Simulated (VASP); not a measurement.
YNbSe4:

```
Y Nb Se
1.0
     0.00000    4.30209    4.30209
     4.30209    0.00000    4.30209
     4.30209    4.30209    0.00000
Y Nb Se
1 1 4
Direct
  0.00000 0.00000 0.00000
  0.75000 0.75000 0.75000
  0.87311 0.37563 0.37563
  0.37563 0.37563 0.37563
  0.37563 0.87311 0.37563
  0.37563 0.37563 0.87311
```

The cell was generated, and may not be a known phase.

```yaml
Program: VASP 6.6.1
Task: relaxation of cell and atoms
Functional: PBE
Potentials_or_basis: VASP PAW PBE potentials, release 64 (Y_sv, Nb_sv, Se)
Cutoff: 600 eV
k_mesh: 4 × 4 × 4
Occupations: gaussian, width 0.1 eV
Spin: collinear spin
Starting_moments: "[0.17, 2.04, 0.01, 0.01, 0.01, 0.01] μB"
```

At the start: pressure -7.1 GPa; volume 26.54 Å³/atom.

Task: How do energy, volume and symmetry change on relaxing?

Result: Over 5 steps the energy falls by 103.3 meV/atom and the volume is 22.11 Å³/atom (-16.7 %); space group F-43m (No. 216, to 0.1 Å) before and after; moment 2.64 μB per cell.

Step by step:
| step | energy change (eV) | largest force (eV/Å) | pressure (GPa) | volume (Å³) |
| --- | --- | --- | --- | --- |
| 1 | 0.0000 | 0.0309 | -7.08 | 159.25 |
| 2 | -0.6167 | 0.1213 | -0.46 | 133.71 |
| 3 | -0.6181 | 0.1291 | 0.15 | 132.22 |
| 4 | -0.6183 | 0.1265 | -0.05 | 132.73 |
| 5 | -0.6200 | 0.0128 | -0.04 | 132.65 |

Final structure:
```
Y Nb Se
1.0
     0.00000    4.04789    4.04789
     4.04789    0.00000    4.04789
     4.04789    4.04789    0.00000
Y Nb Se
1 1 4
Direct
  0.00000 0.00000 0.00000
  0.75000 0.75000 0.75000
  0.87411 0.37530 0.37530
  0.37530 0.37530 0.37530
  0.37530 0.87411 0.37530
  0.37530 0.37530 0.87411
```

Caveat: the volume moved by over 15 % at a fixed basis, so the end points are rough.

Run time: the PBE cell relaxation behind this (6 atoms in its input) needed 18 min of wall time on one MPI rank of Intel Xeon 6975P-C (Granite Rapids). Command: `mpirun -np 1 vasp_std > vasp.out`. The host was shared, so the time is rough.
